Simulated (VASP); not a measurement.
Runs of VASP 6.6.1 on LiH. The structure is that of space group Fm-3m (No. 225), or close to it. The cells are those of the table. 

| task | level | cell | k mesh | cutoff (eV) | smearing | dipole correction | tolerance level | purpose | K density | passes | gap on the mesh (eV) | pressure (GPa) | relaxed volume (Å³/atom) |
| --- | --- | --- | --- | --- | --- | --- | --- | --- | --- | --- | --- | --- | --- |
| single point | PBEsol | a = 2.861 Å, angles 60.0°, 2 atoms | 11 × 11 × 11 | 750 | fermi-dirac 0.05 eV | no | - | - | - | - | (b) | (a) | - |
| single point | PBEsol | a = 2.841 Å, angles 60.0°, 2 atoms | 11 × 11 × 11 | 750 | fermi-dirac 0.05 eV | no | - | - | - | - | 2.95 | -1.1 | - |
| single point | PBE | a = 2.880 Å, angles 60.0°, 2 atoms | 34 × 34 × 34 | 800 | tetrahedron 0.03 eV | - | tight | density of states | 9 × 9 × 9 | - | 3.02 | - | - |
| relaxation of cell and atoms | PBE | relaxed from a = 2.899 Å, angles 60.0°, 2 atoms | 7 × 7 × 7 | 750 | gaussian 0.03 eV | - | tight | cell | - | 2 | 3.48 | -0.1 | (d) |
| band structure | LAK | a = 2.880 Å, angles 60.0°, 2 atoms | 15 × 15 × 15 | 800 | gaussian 0.03 eV | - | tight | bands | - | - | 3.98 | -1.2 | - |
| relaxation of cell and atoms | PBE | relaxed from a = 2.899 Å, angles 60.0°, 2 atoms | 12 × 12 × 12 | 1050 | gaussian 0.03 eV | - | tight | cell | - | 3 | 2.98 | 0.0 | (c) |

Alike in all rows: potentials or basis VASP PAW PBE potentials, release 64 (Li_sv, H); no spin polarisation.

Problem. Fill in the values left out.

Solution. (a) -1.8; (b) 2.96; (c) 8.02; (d) 8.01.

Caveats: the PAW data sets were made with another functional, which shifts forces and pressure a little (at least some runs); an odd mesh through Γ misses points on the zone boundary, where band edges can lie (at least some runs); the mesh misses the band edges, which the band path finds closer together (at least some runs).

Time and hardware: 6 timed runs behind this (inputs of 2 atoms) took 14 s to 11 min of wall time each (median 34 s), on one MPI rank of various Intel Xeon processors. Of these: PBEsol single point (2 runs), 21 s each; PBE cell relaxation (2 runs), 14 to 47 s each; LAK band structure, 11 min. Launch command: `mpirun -np 1 vasp_std > vasp.out`. Each time covers all that its run computed. The hosts were shared, so the times are rough.
